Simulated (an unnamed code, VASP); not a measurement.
# Two plane-wave programs on GaN

```xyz
4
Lattice="3.1518 0.0000 0.0000 -1.5759 2.7296 0.0000 0.0000 0.0000 5.1384" Properties=species:S:1:pos:R:3 pbc="T T T"
Ga    0.0000    1.8197   -0.0036
Ga    1.5759    0.9099    2.5656
N     0.0000    1.8197    1.9305
N     1.5759    0.9099    4.4997
```

Alike in both runs: functional LDA; k mesh 12 × 12 × 6; occupations fermi-dirac, width 0.1 eV; no spin polarisation.

The unnamed code relaxed the structure, and its values are those at the end. VASP's run is a single point on that final structure, the one shown.

|  | VASP | unnamed code |
| --- | --- | --- |
| version | VASP 6.6.1 | unnamed code |
| potentials or method | VASP PAW LDA potentials, release 64 (Ga_d, N) | PAW with the unnamed code's default frozen-core files, scalar-relativistic |
| plane-wave cutoff (eV) | 520 | 420 |
| valence electrons in the cell | 36 | 36 |

The unnamed code gave:

* pressure (GPa): 0.0

Task: Estimate VASP's values.

Result: Pressure (GPa): 1.1.

LDA's correlation is that of Perdew and Zunger in VASP and of Perdew and Wang (1992) in the unnamed code.

Run times:

- unnamed code: 42 s of wall time on 1 thread of an Arm Neoverse V2, started by `dft run input.yaml --threads 1 --pin off --max-ram 3072MiB --backend cpu --events-out ev --progress --plain --runs-dir out`.

Each run was timed once on a host shared with other jobs, which can slow it. The unnamed code's time covers its whole relaxation, of 8 steps. The unnamed code was a development build. These times show the scale of the cost.
